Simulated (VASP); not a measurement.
**CoH3: relaxation of cell and atoms with PBE**

CoH3:

```
CELL_PARAMETERS angstrom
2.61133 0.00000 0.00000
0.00000 2.61133 0.00000
0.00000 0.00000 2.61133
ATOMIC_POSITIONS crystal
Co 0.00000 0.00000 0.00000
H 0.00000 0.50000 0.50000
H 0.50000 0.00000 0.50000
H 0.50000 0.50000 0.00000
```

- Program: VASP 6.6.1
- Task: relaxation of cell and atoms
- Functional: PBE
- Potentials or basis: VASP PAW PBE potentials, release 64 (Co, H)
- Cutoff: 600 eV
- k mesh: 18 × 18 × 18
- Occupations: gaussian, width 0.1 eV
- Spin: no spin polarisation
- Dipole correction: no
- Further INCAR settings: ALGO = Normal; EDIFF = 1e-07; IBRION = 2; EDIFFG = -0.01; NSW = 100; ISIF = 3

- Pressure after relaxing: 0.0 GPa
- Band gap on the k mesh: zero (bands 6 and 7 overlap by 4.49 eV)

Final structure:
```
CELL_PARAMETERS angstrom
2.61133 0.00000 0.00000
0.00000 2.61133 0.00000
0.00000 0.00000 2.61133
ATOMIC_POSITIONS crystal
Co 0.00000 0.00000 0.00000
H 0.00000 0.50000 0.50000
H 0.50000 0.00000 0.50000
H 0.50000 0.50000 0.00000
```

Levels at points of the mesh, in eV from the Fermi level:
```
           k point  band 3  band 4  band 5  band 6  band 7  band 8  band 9  band 10
(0.00, 0.00, 0.00)   -4.67   -0.90   -0.90   -0.90    5.87    5.87   10.40    10.40
(0.50, 0.00, 0.00)   -3.22   -1.92   -1.92   -0.81    0.39    3.59   14.70    16.54
(0.50, 0.50, 0.00)   -4.91   -3.41   -1.68   -1.68   -0.30    3.13    5.14    15.85
(0.50, 0.50, 0.50)   -6.34   -0.25   -0.25    4.18    4.18    4.18    5.06     5.06
```

Run time: 48 s on 1 thread of AMD EPYC 7R43 64-Core Processor (Zen 3), with other jobs on the host, peak memory 0.15 GiB.

Caveat: the relaxation stopped at its first step, so nothing moved; the run has no spin polarisation. Spin polarisation is off, so any magnetic state and its effect on volume and gap are missing.
